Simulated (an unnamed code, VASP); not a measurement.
## Two plane-wave programs on KI

```
CELL_PARAMETERS angstrom
0.00000 3.59065 3.59065
3.59065 0.00000 3.59065
3.59065 3.59065 0.00000
ATOMIC_POSITIONS crystal
K 0.00000 0.00000 0.00000
I 0.50000 0.50000 0.50000
```

Alike in both runs: functional PBE; k mesh 6 × 6 × 6; occupations gaussian, width 0.02 eV; no spin polarisation.

The unnamed code relaxed the structure, and its values are those at the end. VASP's run is a single point on that final structure, the one shown.

|  | VASP | unnamed code |
| --- | --- | --- |
| version | VASP 6.6.1 | unnamed code |
| potentials or method | VASP PAW PBE potentials, release 64 (K_sv, I), cutoff 500 eV | scalar-relativistic, plane waves, PAW |
| valence electrons in the cell | 16 | 26 |

```csv
,VASP,unnamed code,unnamed code less VASP
gap on the k mesh at the Fermi level (eV),3.85,3.86,+0.004
least direct gap on the mesh (eV),3.85,3.86,+0.004
pressure (GPa),0.0,0.0,-0.03
```

The functional is the same, so the differences come from potentials, cutoffs and numerics. VASP's potentials hold 16 valence electrons a cell and the unnamed code's 26, so a difference there can come from the potentials and not from the codes.

Spin-orbit coupling is off throughout.

How long it took:

- unnamed code: 6.4 s of wall time on 1 thread of an Arm Neoverse V2, started by `dft run input.yaml --threads 1 --pin off --max-ram 2560MiB --backend cpu --events-out ev --progress --plain --runs-dir out`.

Each time is that of a single run on a host shared with other jobs, which can slow it. The unnamed code's time covers its whole relaxation, of 4 steps. The unnamed code was a development build. These times show the scale of the cost.
